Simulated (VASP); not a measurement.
Write the native input for VASP 6.6.1 that does the following.

| Item | Value |
| --- | --- |
| Task | single point |
| Functional | PBE |
| Dispersion | D3(BJ) |
| Potentials or basis | VASP PAW PBE potentials, release 64 (S, Hf_pv) |
| Cutoff | 400 eV |
| k mesh | 12 × 12 × 1 |
| Occupations | gaussian, width 0.04 eV |
| Spin | no spin polarisation |
| Dipole correction | yes |
| Further INCAR settings | ALGO = Normal; EDIFF = 1e-06; NBANDS = 18; NELMDL = -8 |

The structure of HfS2 lies in POSCAR:

```
HfS2
1.0
    3.6331510434      0.0000000000      0.0000000000
   -1.8165755217      3.1464010994      0.0000000000
    0.0000000000      0.0000000000     23.9800000000
S Hf
2 1
Direct
    0.3333333333      0.6666666667      0.3161843658
    0.6666666667      0.3333333333      0.4368149754
    0.0000000000      0.0000000000      0.3765754913
```

The input as run:

INCAR

```
SYSTEM = HfS2
PREC     = Accurate       ! precision mode
ENCUT    = 400            ! plane-wave cutoff, eV
EDIFF    = 1E-6           ! SCF threshold, eV
ISMEAR   = 0              ! smearing method
SIGMA    = 0.04           ! smearing width, eV
LREAL    = .False.        ! projectors in reciprocal space
LASPH    = .True.         ! aspherical terms in the spheres
NELM     = 120            ! most SCF steps
ALGO     = Normal         ! electronic algorithm
ISIF     = 2              ! what is computed and relaxed
LWAVE    = .False.        ! write WAVECAR
LCHARG   = .False.        ! write CHGCAR
LDIPOL   = .True.       
IDIPOL   = 3            
DIPOL    = 0.5 0.5 0.377
GGA      = PE             ! functional
IVDW     = 12             ! dispersion correction
NBANDS   = 18             ! bands
GGA_COMPAT= .False.      
NELMDL   = -8
```

KPOINTS

```
Automatic mesh
0
Gamma
  12 12 1
  0 0 0
```

Potentials or basis: VASP PAW PBE potentials, release 64 (S, Hf_pv).

The run is started by

```console
$ cat potpaw_PBE.64/S/POTCAR potpaw_PBE.64/Hf_pv/POTCAR > POTCAR
$ mpirun -np 1 vasp_std > vasp.out
```

It gave:

```yaml
Largest_force: 0.051 eV/Å
Band_gap_on_the_k_mesh: 1.28 eV (least direct gap 2.08 eV)
Dispersion_energy_per_atom: -0.227 eV
```

Caveat: spin-orbit coupling is left out, which moves the levels of the heavy elements.

Wall time 2.2 min on 1 thread of Intel Xeon 8481C, with other jobs on the host, peak memory 0.3 GiB.
